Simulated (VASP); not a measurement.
# CeO2 (Fm-3m) in VASP: single point with PBE

Aim: the single point of CeO2 with PBE.

Everything below comes from runs of VASP 6.6.1. Logs are shortened: lines on timing, memory, paths and dates and some standing lists are left out, and cuts for length are marked.

## 1. The cell of the first run

Symmetry: Fm-3m, No. 225, cubic system. The conventional cell has a = 5.464 Å, b = 5.464 Å, c = 5.464 Å, α = 90.00°, β = 90.00°, γ = 90.00°. Within 3.1 Å of Ce (site symmetry m-3m) lie 8 O at 2.37 Å. O (site symmetry -43m) has 4 Ce at 2.37 Å and 6 O at 2.73 Å within 3.1 Å.

## 2. Single point, PBE

File INCAR:

```
SYSTEM = CeO2
ALGO = Normal ; EDIFF = 1E-6
ENCUT = 600 ; GGA = PE
GGA_COMPAT = .FALSE. ; ISIF = 2
ISMEAR = 0 ; LASPH = .TRUE.
LCHARG = .FALSE. ; LMAXMIX = 6
LREAL = .FALSE. ; LWAVE = .FALSE.
NBANDS = 19 ; NELM = 200
PREC = Accurate ; SIGMA = 0.05
```

File KPOINTS:

```
k-points
0
G
  12 12 12
  0 0 0
```

File POSCAR:

```
CeO2
1.0
    0.0000000000      2.7321272385      2.7321272385
    2.7321272385      0.0000000000      2.7321272385
    2.7321272385      2.7321272385      0.0000000000
Ce O
1 2
Direct
    0.0000000000      0.0000000000      0.0000000000
    0.2500000000      0.2500000000      0.2500000000
    0.7500000000      0.7500000000      0.7500000000
```

Potentials or basis: VASP PAW PBE potentials, release 64 (Ce, O).

Launch:

```
$ cat potpaw_PBE.64/Ce/POTCAR potpaw_PBE.64/O/POTCAR > POTCAR
$ mpirun -np 1 vasp_std > vasp.out
```

OUTCAR:

```text
SYSTEM = CeO2
   EDIFF = 1E-6
   ENCUT = 600
   GGA = PE
   ISIF = 2
   ISMEAR = 0
   LASPH = .TRUE.
   LREAL = .FALSE.
   NELM = 200
   PREC = Accurate

 ion  position               nearest neighbor table
   1  0.000  0.000  0.000-   3 2.37   3 2.37   3 2.37   2 2.37   2 2.37   2 2.37   3 2.37   2 2.37

   2  0.250  0.250  0.250-   1 2.37   1 2.37   1 2.37   1 2.37
   3  0.750  0.750  0.750-   1 2.37   1 2.37   1 2.37   1 2.37

  LATTYP: Found a face centered cubic cell.
 ALAT       =     5.4642544770

  Lattice vectors:

 A1 = (   0.0000000000,   2.7321272385,   2.7321272385)
 A2 = (   2.7321272385,   0.0000000000,   2.7321272385)
 A3 = (   2.7321272385,   2.7321272385,   0.0000000000)

Analysis of symmetry for initial positions (statically):
=====================================================================
 Subroutine PRICEL returns:
 Original cell was already a primitive cell.

 Routine SETGRP: Setting up the symmetry group for a
 face centered cubic supercell.

 Subroutine GETGRP returns: Found 48 space group operations
 (whereof 48 operations were pure point group operations)
 out of a pool of 48 trial point group operations.

The static configuration has the point symmetry O_h .

Analysis of symmetry for dynamics (positions and initial velocities):
=====================================================================
 Subroutine PRICEL returns:
 Original cell was already a primitive cell.

 Routine SETGRP: Setting up the symmetry group for a
 face centered cubic supercell.

 Subroutine GETGRP returns: Found 48 space group operations
 (whereof 48 operations were pure point group operations)
 out of a pool of 48 trial point group operations.

The dynamic configuration has the point symmetry O_h .

 Subroutine INISYM returns: Found 48 space group operations
 (whereof 48 operations are pure point group operations),
 and found     1 'primitive' translations

----------------------------------------------------------------------------------------

                                     Primitive cell

  volume of cell :      40.7880

  direct lattice vectors                    reciprocal lattice vectors
     0.000000000  2.732127238  2.732127238    -0.183007582  0.183007582  0.183007582
     2.732127238  0.000000000  2.732127238     0.183007582 -0.183007582  0.183007582
     2.732127238  2.732127238  0.000000000     0.183007582  0.183007582 -0.183007582

  length of vectors
     3.863811395  3.863811395  3.863811395     0.316978430  0.316978430  0.316978430

  position of ions in fractional coordinates (direct lattice)
     0.000000000  0.000000000  0.000000000
     0.250000000  0.250000000  0.250000000
     0.750000000  0.750000000  0.750000000

  ion indices of the primitive-cell ions
   primitive index   ion index
                 1           1
                 2           2
                 3           3

----------------------------------------------------------------------------------------

 KPOINTS: k-points

Automatic generation of k-mesh.
 Grid dimensions read from file:
 generate k-points for:   12   12   12

 Generating k-lattice:

  Cartesian coordinates                     Fractional coordinates (reciprocal lattice)
    -0.015250632  0.015250632  0.015250632     0.083333333  0.000000000  0.000000000
     0.015250632 -0.015250632  0.015250632     0.000000000  0.083333333  0.000000000
     0.015250632  0.015250632 -0.015250632     0.000000000  0.000000000  0.083333333

  Length of vectors
     0.026414869  0.026414869  0.026414869

  Shift w.r.t. Gamma in fractional coordinates (k-lattice)
     0.000000000  0.000000000  0.000000000

 Subroutine IBZKPT returns following result:
 ===========================================

 Found     72 irreducible k-points:

 Following reciprocal coordinates:
            Coordinates               Weight
  0.000000  0.000000  0.000000      1.000000
  0.083333  0.000000  0.000000      8.000000
  0.166667  0.000000  0.000000      8.000000
  0.250000  0.000000  0.000000      8.000000
  0.333333  0.000000  0.000000      8.000000
  0.416667  0.000000  0.000000      8.000000
[... 16 lines left out ...]
  0.500000  0.166667  0.000000     24.000000
 -0.416667  0.166667  0.000000     24.000000
 [... further k-points ...]
   k-points           NKPTS =     72   k-points in BZ     NKDIM =     72   number of bands    NBANDS=     19
   number of dos      NEDOS =    301   number of ions     NIONS =      3
   total plane-waves  NPLWV =  32768
   dimension x,y,z NGX =    32 NGY =   32 NGZ =   32
   dimension x,y,z NGXF=    64 NGYF=   64 NGZF=   64
   ions per type =               1   2
   NGX,Y,Z   is equivalent  to a cutoff of  13.77, 13.77, 13.77 a.u.
   NGXF,Y,Z  is equivalent  to a cutoff of  27.54, 27.54, 27.54 a.u.
 SYSTEM =  CeO2
   PREC   = accura    normal or accurate (medium, high low for compatibility)
   ISTART =      0    job   : 0-new  1-cont  2-samecut
   ICHARG =      2    charge: 1-file 2-atom 10-const
   ISPIN  =      1    spin polarized calculation?
   LNONCOLLINEAR =      F non collinear calculations
   LSORBIT =      F    spin-orbit coupling
   LASPH  =      T    aspherical Exc in radial PAW
   ENCUT  =  600.0 eV  44.10 Ry    6.64 a.u.   7.72  7.72  7.72*2*pi/ulx,y,z
   NELM   =    200;   NELMIN=  2; NELMDL= -5     # of ELM steps
   EDIFF  = 0.1E-05   stopping-criterion for ELM
   LREAL  =      F    real-space projection
   EDIFFG = 0.1E-04   stopping-criterion for IOM
   NSW    =      0    number of steps for IOM
   IBRION =     -1    ionic relax: 0-MD 1-quasi-New 2-CG
   NFREE  =      0    steps in history (QN), initial steepest desc. (CG)
   ISIF   =      2    stress and relaxation
   ISYM   =      2    0-nonsym 1-usesym 2-fastsym
   POTIM  = 0.5000    time-step for ionic-motion
   TEBEG  =    0.0;   TEEND  =   0.0 temperature during run
   PSTRESS=    0.0 pullay stress
   NELECT =      24.0000    total number of electrons
   NUPDOWN=      -1.0000    fix difference up-down
   EMIN   =  10.00;   EMAX   =-10.00  energy-range for DOS
   EFERMI =   0.00;   METHOD = LEGACY
   ISMEAR =     0;   SIGMA  =   0.05  broadening in eV -4-tet -1-fermi 0-gaus
   EFERMI_NEDOS =   21; number of points for ismear=-14 and -15
   IALGO  =     38    algorithm
   IMIX   =      4    mixing-type and parameters
     AMIX     =   0.40;   BMIX     =  1.00
     AMIX_MAG =   1.60;   BMIX_MAG =  1.00
  volume/ion in A,a.u.               =      13.60        91.75
  Fermi-wavevector in a.u.,A,eV,Ry     =   1.371832  2.592387 25.605125  1.881924
  Thomas-Fermi vector in A             =   2.497494
   LORBIT       =      0    0 simple, 1 ext, 2 COOP (PROOUT), +10 PAW based schemes
   GGA     = PE    functional components
   LHFCALC =     F    Hartree Fock is set to
   AEXX    =    0.0000 exact exchange contribution
   IVDW    =     0    specifies the selected vdW correction
   LEPSILON=     F    determine dielectric tensor
   LRPA    =     F    only Hartree local field effects (RPA)
 non-spin polarized calculation
 Gauss-broadening in eV      SIGMA  =   0.05
  energy-cutoff  :      600.00
  volume of cell :       40.79
 maximum number of plane-waves:      1381
   NGX = 15   NGY = 15   NGZ = 15

 number of electron      23.9999993 magnetization

 Free energy of the ion-electron system (eV)
  ---------------------------------------------------
  ext. energy  EPLUGINS =         0.00000000
  ---------------------------------------------------
  free energy    TOTEN  =       -26.23500463 eV

  energy without entropy =      -26.23500463  energy(sigma->0) =      -26.23500463

 E-fermi :   5.3442     XC(G=0): -11.1669

 val. band max:        5.0382490356   @ k =  -0.2500   0.2500   0.0000
 cond. band min:       6.9042500043   @ k =   0.5000   0.0000   0.0000
 fundamental gap:      1.8660009687
 Fermi energy:         5.3442047670

 k-point     1 :       0.0000    0.0000    0.0000
  band No.  band energies     occupation
      1     -27.4342      2.00000
      2     -11.2264      2.00000
      3     -10.2786      2.00000
      4      -9.6111      2.00000
      5      -9.6111      2.00000
      6      -9.6111      2.00000
[... 11 lines left out ...]
     18       7.8412      0.00000
     19       7.8412      0.00000

 k-point     2 :       0.0833    0.0000    0.0000
  band No.  band energies     occupation
      1     -27.4223      2.00000
      2     -11.4896      2.00000
      3     -10.3291      2.00000
      4      -9.6265      2.00000
      5      -9.6265      2.00000
      6      -9.3391      2.00000
[... 11 lines left out ...]
     18       7.7976      0.00000
     19       7.7976      0.00000

 k-point     3 :       0.1667    0.0000    0.0000
  band No.  band energies     occupation
      1     -27.3893      2.00000
      2     -11.9924      2.00000
      3     -10.4850      2.00000
      4      -9.6679      2.00000
      5      -9.6679      2.00000
      6      -8.7836      2.00000
[... 11 lines left out ...]
     18       7.7116      0.00000
     19       7.7116      0.00000

 k-point     4 :       0.2500    0.0000    0.0000
  band No.  band energies     occupation
      1     -27.3437      2.00000
      2     -12.4899      2.00000
      3     -10.6893      2.00000
      4      -9.7232      2.00000
      5      -9.7232      2.00000
      6      -8.2008      2.00000
[... 11 lines left out ...]
     18       7.6556      0.00000
     19       7.6556      0.00000

 k-point     5 :       0.3333    0.0000    0.0000
  band No.  band energies     occupation
      1     -27.2973      2.00000
      2     -12.8930      2.00000
      3     -10.8784      2.00000
      4      -9.7772      2.00000
      5      -9.7772      2.00000
      6      -7.7051      2.00000
[... 11 lines left out ...]
     18       7.6524      0.00000
     19       7.6524      0.00000
[... 334 lines left out ...]
      2     -12.7955      2.00000
      3     -11.1495      2.00000
      4      -9.8784      2.00000
      5      -9.3943      2.00000
      6      -7.8381      2.00000
[... 11 lines left out ...]
     18       7.6156      0.00000
     19       7.6298      0.00000

 k-point    22 :       0.4167    0.1667    0.0000
  band No.  band energies     occupation
      1     -27.2593      2.00000
      2     -13.0115      2.00000
      3     -11.5227      2.00000
      4      -9.9122      2.00000
      5      -9.1751      2.00000
      6      -7.5953      2.00000
[... 11 lines left out ...]
     18       7.6035      0.00000
     19       7.7300      0.00000

 k-point    23 :       0.5000    0.1667    0.0000
  band No.  band energies     occupation
      1     -27.2350      2.00000
      2     -13.1134      2.00000
      3     -11.7824      2.00000
      4      -9.9149      2.00000
      5      -9.0254      2.00000
      6      -7.4749      2.00000
[... 11 lines left out ...]
     18       7.5866      0.00000
     19       7.8138      0.00000

 k-point    24 :      -0.4167    0.1667    0.0000
  band No.  band energies     occupation
      1     -27.2318      2.00000
      2     -13.0953      2.00000
      3     -11.8903      2.00000
      4      -9.8860      2.00000
      5      -8.9404      2.00000
      6      -7.5120      2.00000
[... 11 lines left out ...]
     18       7.5491      0.00000
     19       7.8262      0.00000

 [... further k-points ...]
[... 5 lines left out ...]
  --------------------------------------------------------------------------------------
  -------------------------------------------------------------------------------------
  Total       -0.0230705     -0.0230705     -0.0230705     -0.0000000     -0.0000000      0.0000000
  in kB       -0.9062233     -0.9062233     -0.9062233     -0.0000000     -0.0000000      0.0000000
  external PRESSURE =      -0.9062233 kB  Pullay stress =       0.0000000 kB

 VOLUME and BASIS-vectors are now :
 -----------------------------------------------------------------------------
  energy-cutoff  :      600.00
  volume of cell :       40.79
      direct lattice vectors                 reciprocal lattice vectors
     0.000000000  2.732127238  2.732127238    -0.183007582  0.183007582  0.183007582
     2.732127238  0.000000000  2.732127238     0.183007582 -0.183007582  0.183007582
     2.732127238  2.732127238  0.000000000     0.183007582  0.183007582 -0.183007582

 POSITION                                       TOTAL-FORCE (eV/Angst)
 -----------------------------------------------------------------------------------
      0.00000      0.00000      0.00000        -0.000000      0.000000     -0.000000
      1.36606      1.36606      1.36606         0.000000      0.000000      0.000000
      4.09819      4.09819      4.09819        -0.000000     -0.000000     -0.000000
 -----------------------------------------------------------------------------------
    total drift:                                0.000000     -0.000000      0.000000

  FREE ENERGIE OF THE ION-ELECTRON SYSTEM (eV)
  ---------------------------------------------------
  free  energy   TOTEN  =       -26.2350046303 eV

  energy  without entropy=      -26.2350046303  energy(sigma->0) =      -26.23500463
```

It took 2 min on 1 thread of Intel Xeon 8481C, shared host; peak memory 0.24 GiB.

Results:

- Free energy: -26.2350 eV
- Pressure: -0.1 GPa
- Band gap on the k mesh: 1.87 eV (least direct gap 1.97 eV)

Caveat: spin-orbit coupling is left out, which moves the levels of the heavy elements. A k mesh can miss the band edges.
